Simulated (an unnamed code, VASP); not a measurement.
# Ge4W in VASP and in the unnamed code

```
CELL_PARAMETERS angstrom
-2.96175 2.96175 2.96175
2.96175 -2.96175 2.96175
2.96175 2.96175 -2.96175
ATOMIC_POSITIONS crystal
Ge 0.00000 0.00000 0.50000
Ge 0.00000 0.50000 0.00000
Ge 0.50000 0.00000 0.00000
Ge 0.50000 0.50000 0.50000
W 0.00000 0.00000 0.00000
```

Change from the starting cell: species swapped into the MnGa4 type (Im-3m, No. 229).

Alike in both runs: functional PBE; k mesh 4 × 4 × 4; occupations gaussian, width 0.1 eV; no spin polarisation.

The unnamed code relaxed the structure, and its values are those at the end. VASP's run is a single point on that final structure, the one shown.

|  | VASP | unnamed code |
| --- | --- | --- |
| version | VASP 6.6.1 | unnamed code |
| potentials or method | VASP PAW PBE potentials, release 64 (Ge_d, W_sv) | scalar-relativistic, plane waves, PAW |
| plane-wave cutoff (eV) | 520 | 420 |
| valence electrons in the cell | 70 | 70 |

```tsv
	VASP	unnamed code	unnamed code less VASP
gap on the k mesh at the Fermi level (eV)	none	none	-
pressure (GPa)	0.0	0.0	-0.02
```

A gap of «none» marks a metal or a gap that the smearing closes. The functional is the same, so the differences come from potentials, cutoffs and numerics.

The k mesh is coarse, so the values compare programs but aren't converged. Spin-orbit coupling is off throughout.

Cost of the runs:

|  | VASP | unnamed code |
| --- | --- | --- |
| wall time | not given | 8.3 s |
| run on | 1 core | 1 thread |
| processor | virtual AMD Turin | Intel Xeon Platinum 8375C (Ice Lake) |
| launch command | `mpirun -np 1 vasp_std > vasp.out` | `dft run input.yaml --threads 1 --pin off --max-ram 2048MiB --backend cpu --events-out ev --progress --plain --runs-dir out` |

Each time is that of a single run on a host shared with other jobs, which can slow it. The unnamed code's time covers its whole relaxation, of 5 steps. The unnamed code was a development build. These times show the scale of the cost.
